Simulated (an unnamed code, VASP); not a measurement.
# One calculation of PbF2, two programs

```xyz
3
Lattice="0.0000 2.5553 2.5553 2.5553 0.0000 2.5553 2.5553 2.5553 0.0000" Properties=species:S:1:pos:R:3 pbc="T T T"
Pb    0.0000    0.0000    0.0000
F     1.2777    1.2777    1.2777
F     3.8330    3.8330    3.8330
```

Alike in both runs: task relaxation of cell and atoms; functional PBE; k mesh 11 × 11 × 11; occupations fermi-dirac, width 0.05 eV; no spin polarisation.

|  | VASP | unnamed code |
| --- | --- | --- |
| version | VASP 6.6.1 | unnamed code |
| potentials or method | VASP PAW PBE potentials, release 64 (Pb_d, F_h) | PAW with the unnamed code's default frozen-core files, scalar-relativistic |
| plane-wave cutoff (eV) | 910 | 420 |
| valence electrons in the cell | 28 | 28 |

|  | VASP | unnamed code | unnamed code less VASP |
| --- | --- | --- | --- |
| relaxed volume (Å³/atom) | 15.80 | 18.00 | +2.205 |
| relaxed cell length with the largest relative difference (Å) | 4.062 | 4.243 | +0.1808 |

One of these differences is far larger than is usual between the two programs; its cause wasn't traced.

Neither program's run includes spin-orbit coupling. Noted on VASP's run: the cutoff is short for stress, so the pressure is rough; the volume moved by over 15 %.

Cost of the runs:

- unnamed code: 28 s of wall time on 1 thread (processor not recorded), started by `dft run input.yaml --threads 1 --pin off --max-ram 3072MiB --backend cpu --events-out ev --progress --plain --runs-dir out`.

Each time is that of a single run on a shared host, so it is rough. The unnamed code's time covers its whole relaxation, of 13 steps. The unnamed code was a development build.
